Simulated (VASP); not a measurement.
Wanted: the native input for a VASP 6.6.1 run.

```yaml
Task: single point
Functional: PBE
Potentials_or_basis: VASP PAW PBE potentials, release 64 (Mg, Se)
Cutoff: 600 eV
k_mesh: 8 × 8 × 8
Occupations: fermi-dirac, width 0.02 eV
Spin: no spin polarisation
Dipole_correction: no
Further_INCAR_settings: ALGO = Normal; EDIFF = 1e-06; NBANDS = 11
```

The structure of MgSe lies in POSCAR:

```
MgSe
1.0
    0.0000000000      2.9735414851      2.9735414851
    2.9735414851      0.0000000000      2.9735414851
    2.9735414851      2.9735414851      0.0000000000
Mg Se
1 1
Direct
    0.0000000000      0.0000000000      0.0000000000
    0.2500000000      0.2500000000      0.2500000000
```

These files were run (other wordings do the same):

INCAR

```
SYSTEM = MgSe
PREC = Accurate
ENCUT = 600
EDIFF = 1E-6
ISMEAR = -1
SIGMA = 0.02
LREAL = .FALSE.
LASPH = .TRUE.
NELM = 120
ALGO = Normal
ISIF = 2
LWAVE = .FALSE.
LCHARG = .TRUE.
GGA = PE
LELF = .TRUE.
LVHAR = .TRUE.
NBANDS = 11
GGA_COMPAT = .FALSE.
```

KPOINTS

```
Automatic mesh
0
G
  8 8 8
  0 0 0
```

Potentials or basis: VASP PAW PBE potentials, release 64 (Mg, Se).

Run with:

```bash
$ cat potpaw_PBE.64/Mg/POTCAR potpaw_PBE.64/Se/POTCAR > POTCAR
$ mpirun -np 1 vasp_std > vasp.out
```

Results of the run:

| Quantity | Value |
| --- | --- |
| Pressure | 1.1 GPa |
| Band gap on the k mesh | 2.64 eV, direct |

It took 18 s on 1 thread of Intel(R) Xeon(R) Platinum 8375C CPU @ 2.90GHz (Ice Lake), with other jobs on the host, peak memory 0.21 GiB.
